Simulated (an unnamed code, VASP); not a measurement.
One calculation of Pd, two programs

File INCAR:

```
SYSTEM = Pd
  PREC = Accurate
  ENCUT = 520
  EDIFF = 1E-6
  ISMEAR = 1
  SIGMA = 0.3
  LREAL = .False.
  LASPH = .True.
  NELM = 150
  ALGO = Normal
  ISIF = 2
  LWAVE = .False.
  LCHARG = .False.
  ISPIN = 2
  MAGMOM = 0.5
  LORBIT = 11
  LMAXMIX = 4
  NBANDS = 15
```

File KPOINTS:

```
Automatic mesh
0
Gamma
  14 14 14
  0 0 0
```

Contents of POSCAR:

```
Pd
1.0
    0.0000000000      1.9202771092      1.9202771092
    1.9202771092      0.0000000000      1.9202771092
    1.9202771092      1.9202771092      0.0000000000
Pd
1
Direct
    0.0000000000      0.0000000000      0.0000000000
```

Input for the unnamed code:

```yaml
crystal:
  lattice:
    - [0.0, 1.9202771092, 1.9202771092]
    - [1.9202771092, 0.0, 1.9202771092]
    - [1.9202771092, 1.9202771092, 0.0]
  atoms:
    - { symbol: Pd, position: [0.0, 0.0, 0.0], spin: 0.5 }
hamiltonian:
  xc: lda
  pseudopotentials:
    kind: paw
    paw:
      Pd: "pseudopotentials/Pd.paw"
basis:
  ecutwfc: 420
  fft_grid_basis: typed
kpoints:
  mp_grid: { grid: [14, 14, 14], shift: [0, 0, 0] }
magnetization:
  spin_polarized: true
scf:
  occupations: { method: cold, width: 0.3 }
  lower_state_search: "off"
output:
  stress: true
  write_density: true
  write_potential: true
  elf: true
  volumetric_format: npy
```

Alike in both runs: task single point; functional LDA; k mesh 14 × 14 × 14; collinear spin.

|  | VASP | unnamed code |
| --- | --- | --- |
| version | VASP 6.6.1 | unnamed code |
| potentials or method | VASP PAW LDA potentials, release 64 (Pd), cutoff 520 eV | plane waves (420 eV) with PAW, scalar-relativistic |
| occupations | methfessel-paxton of order 1, width 0.3 eV | cold, width 0.3 eV |
| valence electrons in the cell | 10 | 18 |

```csv
,VASP,unnamed code,unnamed code less VASP
pressure (GPa),0.3,-0.1,-0.38
net moment per atom (μB),0.00,0.00,-0.001
```

LDA's correlation is that of Perdew and Zunger in VASP and of Perdew and Wang (1992) in the unnamed code. VASP's potentials hold 10 valence electrons a cell and the unnamed code's 18, so a difference there can come from the potentials and not from the codes. The unnamed code's warnings: seeded moment not kept, stability check not made.

Cost of the runs:

|  | unnamed code | VASP |
| --- | --- | --- |
| wall time | 5.1 s | not given |
| run on | 2 threads | 1 core |
| processor | Arm Neoverse V1 | Intel Xeon Platinum 8488C (Sapphire Rapids) |
| launch command | `dft run input.yaml --threads 2 --pin off --max-ram 5120MiB --backend cpu --events-out ev --progress --plain --runs-dir out` | `mpirun -np 1 vasp_std > vasp.out` |

Each run was timed once on a host shared with other jobs, which can slow it. A time includes anything else that the run computed. The unnamed code was a development build. These times show the scale of the cost.
